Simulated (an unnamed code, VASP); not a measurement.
**CaGaF3 in VASP and in the unnamed code**

```
CELL_PARAMETERS angstrom
6.40406 0.00000 0.00000
0.00000 5.29428 0.00000
0.00000 0.00000 5.23099
ATOMIC_POSITIONS crystal
Ca 0.50000 0.47726 0.05131
Ca 0.00000 0.52274 0.55131
Ga 0.00000 0.02506 0.14099
Ga 0.50000 0.97494 0.64099
F 0.71549 0.66976 0.75668
F 0.78451 0.33024 0.25668
F 0.00000 0.17943 0.79475
F 0.21549 0.33024 0.25668
F 0.28451 0.66976 0.75668
F 0.50000 0.82057 0.29475
```

Change from the starting cell: the structure that the rattled cell fell into.

Alike in both runs: task relaxation of cell and atoms; functional PBE; k mesh 4 × 6 × 6; occupations gaussian, width 0.02 eV; no spin polarisation.

|  | VASP | unnamed code |
| --- | --- | --- |
| version | VASP 6.6.1 | unnamed code |
| potentials or method | VASP PAW PBE potentials, release 64 (Ca_sv, Ga_d, F), cutoff 600 eV | scalar-relativistic, plane waves, PAW |
| valence electrons in the cell | 88 | 88 |

The unnamed code gave:

```
gap on the k mesh at the Fermi level, each at its own relaxed structure (eV) : 3.59
relaxed volume (Å³/atom)                                                     : 17.76
relaxed length of the cell vector where the two differ most (Å)              : 5.307
```

Q: What did VASP give for the same quantities?

A: gap on the k mesh at the Fermi level, each at its own relaxed structure (eV): 3.61; relaxed volume (Å³/atom): 17.59; relaxed length of the cell vector where the two differ most (Å): 5.264.

How long it took:

- unnamed code: 145 s of wall time on 1 thread of an Intel Xeon at 2.7 GHz, started by `dft run input.yaml --threads 1 --pin off --max-ram 2560MiB --backend cpu --events-out ev --progress --plain --runs-dir out`.

Each time is that of a single run on a host shared with other jobs, which can slow it. The unnamed code's time covers its whole relaxation, of 3 steps. The unnamed code was a development build.
